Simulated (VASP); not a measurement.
# SnGeTe3 (P4/mmm) in VASP: single point with PBE

Aim: the single point of SnGeTe3 with PBE.

All numbers are computed with VASP 6.6.1; they aren't measurements. Logs are shortened: lines on timing, memory, paths and dates and some standing lists are left out, and cuts for length are marked.

## Step 1: The cell of the first run

Symmetry: P4/mmm, No. 123, tetragonal system. The conventional cell has a = 6.120 Å, b = 6.120 Å, c = 5.543 Å, α = 90.00°, β = 90.00°, γ = 90.00°. Within 3.7 Å of Sn (site symmetry 4/mmm) lie 2 Ge at 2.77 Å and 4 Te at 3.06 Å. Ge (site symmetry 4/mmm) has 2 Sn at 2.77 Å within 3.7 Å. Within 4.4 Å of Te (site symmetry mmm) lie 2 Sn at 3.06 Å and 6 Te at 3.06 to 4.33 Å and 4 Ge at 4.13 Å. Te (site symmetry 4/mmm) has 4 Te at 3.06 Å within 4.0 Å.

The cell was generated, and may not be a known phase.

## Step 2: Single point, PBE

The input, INCAR:

```
PREC     = Accurate       # precision mode
ENCUT    = 500            # plane-wave cutoff, eV
EDIFF    = 1E-6           # SCF threshold, eV
ISMEAR   = 0              # smearing method
SIGMA    = 0.2            # smearing width, eV
LREAL    = F              # projectors in reciprocal space
LASPH    = T              # aspherical terms in the spheres
NELM     = 120            # most SCF steps
ALGO     = Normal         # electronic algorithm
ISIF     = 2              # what is computed and relaxed
LWAVE    = F              # write WAVECAR
LCHARG   = F              # write CHGCAR
GGA      = PE             # functional
NBANDS   = 31             # bands
GGA_COMPAT= F
```

The input, KPOINTS:

```
Automatic mesh
0
Gamma
  3 3 4
```

The input, POSCAR:

```
SnGeTe3
1.0
    6.1197864845      0.0000000000      0.0000000000
    0.0000000000      6.1197864845      0.0000000000
    0.0000000000      0.0000000000      5.5430172185
Sn Ge Te
1 1 3
Direct
    0.0000000000      0.0000000000      0.5000000000
    0.0000000000      0.0000000000      0.0000000000
    0.0000000000      0.5000000000      0.5000000000
    0.5000000000      0.0000000000      0.5000000000
    0.5000000000      0.5000000000      0.5000000000
```

Potentials or basis: VASP PAW PBE potentials, release 64 (Sn_d, Ge_d, Te).

Launch:

```
cat potpaw_PBE.64/Sn_d/POTCAR potpaw_PBE.64/Ge_d/POTCAR potpaw_PBE.64/Te/POTCAR > POTCAR
mpirun -np 1 vasp_std > vasp.out
```

OUTCAR:

```text
PREC = Accurate
   ENCUT = 500
   EDIFF = 1E-6
   ISMEAR = 0
   LREAL = F
   LASPH = T
   NELM = 120
   ISIF = 2
   GGA = PE

 ion  position               nearest neighbor table
   1  0.000  0.000  0.500-   2 2.77   2 2.77   4 3.06   3 3.06   3 3.06   4 3.06
   2  0.000  0.000  0.000-   1 2.77   1 2.77
   3  0.000  0.500  0.500-   1 3.06   5 3.06   1 3.06   5 3.06
   4  0.500  0.000  0.500-   1 3.06   5 3.06   5 3.06   1 3.06
   5  0.500  0.500  0.500-   3 3.06   4 3.06   4 3.06   3 3.06

  LATTYP: Found a simple tetragonal cell.
 ALAT       =     6.1197864845
 C/A-ratio  =     0.9057533678

  Lattice vectors:

 A1 = (   6.1197864845,   0.0000000000,   0.0000000000)
 A2 = (   0.0000000000,   6.1197864845,   0.0000000000)
 A3 = (   0.0000000000,   0.0000000000,   5.5430172185)

Analysis of symmetry for initial positions (statically):
=====================================================================
 Subroutine PRICEL returns:
 Original cell was already a primitive cell.

 Routine SETGRP: Setting up the symmetry group for a
 simple tetragonal supercell.

 Subroutine GETGRP returns: Found 16 space group operations
 (whereof 16 operations were pure point group operations)
 out of a pool of 16 trial point group operations.

The static configuration has the point symmetry D_4h.

Analysis of symmetry for dynamics (positions and initial velocities):
=====================================================================
 Subroutine PRICEL returns:
 Original cell was already a primitive cell.

 Routine SETGRP: Setting up the symmetry group for a
 simple tetragonal supercell.

 Subroutine GETGRP returns: Found 16 space group operations
 (whereof 16 operations were pure point group operations)
 out of a pool of 16 trial point group operations.

The dynamic configuration has the point symmetry D_4h.

 Subroutine INISYM returns: Found 16 space group operations
 (whereof 16 operations are pure point group operations),
 and found     1 'primitive' translations

----------------------------------------------------------------------------------------

                                     Primitive cell

  volume of cell :     207.5959

  direct lattice vectors                    reciprocal lattice vectors
     6.119786484  0.000000000  0.000000000     0.163404394  0.000000000  0.000000000
     0.000000000  6.119786484  0.000000000     0.000000000  0.163404394  0.000000000
     0.000000000  0.000000000  5.543017219     0.000000000  0.000000000  0.180407161

  length of vectors
     6.119786484  6.119786484  5.543017219     0.163404394  0.163404394  0.180407161

  position of ions in fractional coordinates (direct lattice)
     0.000000000  0.000000000  0.500000000
     0.000000000  0.000000000  0.000000000
     0.000000000  0.500000000  0.500000000
     0.500000000  0.000000000  0.500000000
     0.500000000  0.500000000  0.500000000

  ion indices of the primitive-cell ions
   primitive index   ion index
                 1           1
                 2           2
                 3           3
                 4           4
                 5           5

----------------------------------------------------------------------------------------

 KPOINTS: Automatic mesh

Automatic generation of k-mesh.
 Grid dimensions read from file:
 generate k-points for:    3    3    4

 Generating k-lattice:

  Cartesian coordinates                     Fractional coordinates (reciprocal lattice)
     0.054468131  0.000000000  0.000000000     0.333333333  0.000000000  0.000000000
     0.000000000  0.054468131  0.000000000     0.000000000  0.333333333  0.000000000
     0.000000000  0.000000000  0.045101790     0.000000000  0.000000000  0.250000000

  Length of vectors
     0.054468131  0.054468131  0.045101790

  Shift w.r.t. Gamma in fractional coordinates (k-lattice)
     0.000000000  0.000000000  0.000000000

 Subroutine IBZKPT returns following result:
 ===========================================

 Found      9 irreducible k-points:

 Following reciprocal coordinates:
            Coordinates               Weight
  0.000000  0.000000  0.000000      1.000000
  0.333333  0.000000  0.000000      4.000000
  0.333333  0.333333  0.000000      4.000000
  0.000000  0.000000  0.250000      2.000000
  0.333333  0.000000  0.250000      8.000000
  0.333333  0.333333  0.250000      8.000000
  0.000000  0.000000  0.500000      1.000000
  0.333333  0.000000  0.500000      4.000000
  0.333333  0.333333  0.500000      4.000000
   k-points           NKPTS =      9   k-points in BZ     NKDIM =      9   number of bands    NBANDS=     31
   number of dos      NEDOS =    301   number of ions     NIONS =      5
   total plane-waves  NPLWV =  92160
   dimension x,y,z NGX =    48 NGY =   48 NGZ =   40
   dimension x,y,z NGXF=    96 NGYF=   96 NGZF=   80
   ions per type =               1   1   3
   NGX,Y,Z   is equivalent  to a cutoff of  13.04, 13.04, 12.00 a.u.
   NGXF,Y,Z  is equivalent  to a cutoff of  26.08, 26.08, 23.99 a.u.
 SYSTEM =  unknown system
   PREC   = accura    normal or accurate (medium, high low for compatibility)
   ISTART =      0    job   : 0-new  1-cont  2-samecut
   ICHARG =      2    charge: 1-file 2-atom 10-const
   ISPIN  =      1    spin polarized calculation?
   LNONCOLLINEAR =      F non collinear calculations
   LSORBIT =      F    spin-orbit coupling
   LASPH  =      T    aspherical Exc in radial PAW
   ENCUT  =  500.0 eV  36.75 Ry    6.06 a.u.  11.16 11.16 10.11*2*pi/ulx,y,z
   NELM   =    120;   NELMIN=  2; NELMDL= -5     # of ELM steps
   EDIFF  = 0.1E-05   stopping-criterion for ELM
   LREAL  =      F    real-space projection
   EDIFFG = 0.1E-04   stopping-criterion for IOM
   NSW    =      0    number of steps for IOM
   IBRION =     -1    ionic relax: 0-MD 1-quasi-New 2-CG
   NFREE  =      0    steps in history (QN), initial steepest desc. (CG)
   ISIF   =      2    stress and relaxation
   ISYM   =      2    0-nonsym 1-usesym 2-fastsym
   POTIM  = 0.5000    time-step for ionic-motion
   TEBEG  =    0.0;   TEEND  =   0.0 temperature during run
   PSTRESS=    0.0 pullay stress
   NELECT =      46.0000    total number of electrons
   NUPDOWN=      -1.0000    fix difference up-down
   EMIN   =  10.00;   EMAX   =-10.00  energy-range for DOS
   EFERMI =   0.00;   METHOD = LEGACY
   ISMEAR =     0;   SIGMA  =   0.20  broadening in eV -4-tet -1-fermi 0-gaus
   EFERMI_NEDOS =   21; number of points for ismear=-14 and -15
   IALGO  =     38    algorithm
   IMIX   =      4    mixing-type and parameters
     AMIX     =   0.40;   BMIX     =  1.00
     AMIX_MAG =   1.60;   BMIX_MAG =  1.00
  volume/ion in A,a.u.               =      41.52       280.19
  Fermi-wavevector in a.u.,A,eV,Ry     =   0.990652  1.872061 13.352644  0.981392
  Thomas-Fermi vector in A             =   2.122338
   LORBIT       =      0    0 simple, 1 ext, 2 COOP (PROOUT), +10 PAW based schemes
   GGA     = PE    functional components
   LHFCALC =     F    Hartree Fock is set to
   AEXX    =    0.0000 exact exchange contribution
   IVDW    =     0    specifies the selected vdW correction
   LEPSILON=     F    determine dielectric tensor
   LRPA    =     F    only Hartree local field effects (RPA)
 non-spin polarized calculation
 Gauss-broadening in eV      SIGMA  =   0.20
  energy-cutoff  :      500.00
  volume of cell :      207.60
 maximum number of plane-waves:      5306
 NGX is ok and might be reduce to    48

 number of electron      46.0000014 magnetization

 Free energy of the ion-electron system (eV)
  ---------------------------------------------------
  ext. energy  EPLUGINS =         0.00000000
  ---------------------------------------------------
  free energy    TOTEN  =       -15.61687947 eV

  energy without entropy =      -15.49371266  energy(sigma->0) =      -15.55529606

 E-fermi :   3.2719     XC(G=0):  -7.8057

 val. band max:        3.2598593175   @ k =   0.3333   0.0000   0.2500
 cond. band min:       3.3347313657   @ k =   0.3333   0.0000   0.2500
 fundamental gap:      0.0748720482
 Fermi energy:         3.2718929274

 k-point     1 :       0.0000    0.0000    0.0000
  band No.  band energies     occupation
      1     -22.0225      2.00000
      2     -22.0215      2.00000
      3     -21.9084      2.00000
      4     -21.9084      2.00000
      5     -21.8915      2.00000
      6     -18.0907      2.00000
[... 23 lines left out ...]
     30       7.6418      0.00000
     31       7.6418      0.00000

 k-point     2 :       0.3333    0.0000    0.0000
  band No.  band energies     occupation
      1     -22.0225      2.00000
      2     -22.0215      2.00000
      3     -21.9084      2.00000
      4     -21.9084      2.00000
      5     -21.8915      2.00000
      6     -18.0900      2.00000
[... 23 lines left out ...]
     30       7.6925      0.00000
     31       7.9959      0.00000

 k-point     3 :       0.3333    0.3333    0.0000
  band No.  band energies     occupation
      1     -22.0225      2.00000
      2     -22.0215      2.00000
      3     -21.9084      2.00000
      4     -21.9084      2.00000
      5     -21.8915      2.00000
      6     -18.0893      2.00000
[... 23 lines left out ...]
     30       7.8354      0.00000
     31       8.8885      0.00000

 k-point     4 :       0.0000    0.0000    0.2500
  band No.  band energies     occupation
      1     -22.0225      2.00000
      2     -22.0215      2.00000
      3     -21.9080      2.00000
      4     -21.9080      2.00000
      5     -21.8880      2.00000
      6     -18.0907      2.00000
[... 23 lines left out ...]
     30       8.1386      0.00000
     31       8.1386      0.00000

 k-point     5 :       0.3333    0.0000    0.2500
  band No.  band energies     occupation
      1     -22.0225      2.00000
      2     -22.0215      2.00000
      3     -21.9080      2.00000
      4     -21.9080      2.00000
      5     -21.8880      2.00000
      6     -18.0900      2.00000
[... 23 lines left out ...]
     30       8.0919      0.00000
     31       8.1766      0.00000

 k-point     6 :       0.3333    0.3333    0.2500
  band No.  band energies     occupation
      1     -22.0225      2.00000
      2     -22.0215      2.00000
      3     -21.9080      2.00000
      4     -21.9080      2.00000
      5     -21.8880      2.00000
      6     -18.0893      2.00000
[... 23 lines left out ...]
     30       8.2659      0.00000
     31       8.5810      0.00000

 k-point     7 :       0.0000    0.0000    0.5000
  band No.  band energies     occupation
      1     -22.0225      2.00000
      2     -22.0215      2.00000
      3     -21.9077      2.00000
      4     -21.9077      2.00000
      5     -21.8844      2.00000
      6     -18.0907      2.00000
[... 23 lines left out ...]
     30       8.3179      0.00000
     31       8.3179      0.00000

 k-point     8 :       0.3333    0.0000    0.5000
  band No.  band energies     occupation
      1     -22.0225      2.00000
      2     -22.0215      2.00000
      3     -21.9077      2.00000
      4     -21.9077      2.00000
      5     -21.8844      2.00000
      6     -18.0900      2.00000
[... 23 lines left out ...]
     30       7.7030      0.00000
     31       7.8780      0.00000

 k-point     9 :       0.3333    0.3333    0.5000
  band No.  band energies     occupation
      1     -22.0225      2.00000
      2     -22.0215      2.00000
      3     -21.9077      2.00000
      4     -21.9077      2.00000
      5     -21.8844      2.00000
      6     -18.0893      2.00000
[... 23 lines left out ...]
     30       6.7779      0.00000
     31       8.5551      0.00000

------------------------ aborting loop because EDIFF is reached ----------------------------------------

  FORCE on cell =-STRESS in cart. coord.  units (eV):
  Direction    XX          YY          ZZ          XY          YZ          ZX
  --------------------------------------------------------------------------------------
  -------------------------------------------------------------------------------------
  Total       -0.0491215     -0.0491215      0.1136878      0.0000000     -0.0000000      0.0000000
  in kB       -0.3791088     -0.3791088      0.8774164      0.0000000     -0.0000000      0.0000000
  external PRESSURE =       0.0397330 kB  Pullay stress =       0.0000000 kB

 VOLUME and BASIS-vectors are now :
 -----------------------------------------------------------------------------
  energy-cutoff  :      500.00
  volume of cell :      207.60
      direct lattice vectors                 reciprocal lattice vectors
     6.119786484  0.000000000  0.000000000     0.163404394  0.000000000  0.000000000
     0.000000000  6.119786484  0.000000000     0.000000000  0.163404394  0.000000000
     0.000000000  0.000000000  5.543017219     0.000000000  0.000000000  0.180407161

 POSITION                                       TOTAL-FORCE (eV/Angst)
 -----------------------------------------------------------------------------------
      0.00000      0.00000      2.77151         0.000000      0.000000      0.000000
      0.00000      0.00000      0.00000         0.000000      0.000000      0.000000
      0.00000      3.05989      2.77151         0.000000      0.000000      0.000000
      3.05989      0.00000      2.77151         0.000000      0.000000      0.000000
      3.05989      3.05989      2.77151         0.000000      0.000000      0.000000
 -----------------------------------------------------------------------------------
    total drift:                                0.000000      0.000000     -0.000000

  FREE ENERGIE OF THE ION-ELECTRON SYSTEM (eV)
  ---------------------------------------------------
  free  energy   TOTEN  =       -15.6168794689 eV

  energy  without entropy=      -15.4937126553  energy(sigma->0) =      -15.55529606
```

Run time: 93 s. Hardware: 1 thread of Intel Xeon 8481C, shared host; peak memory 0.31 GiB.

Results:

- Free energy: -15.6169 eV
- Pressure: 0.0 GPa
- Band gap on the k mesh: zero (bands 23 and 24 overlap by 0.59 eV)

Caveat: spin-orbit coupling is left out, which moves the levels of the heavy elements.

The gap in the log of VASP goes by the Fermi energy; the results here count the filled bands.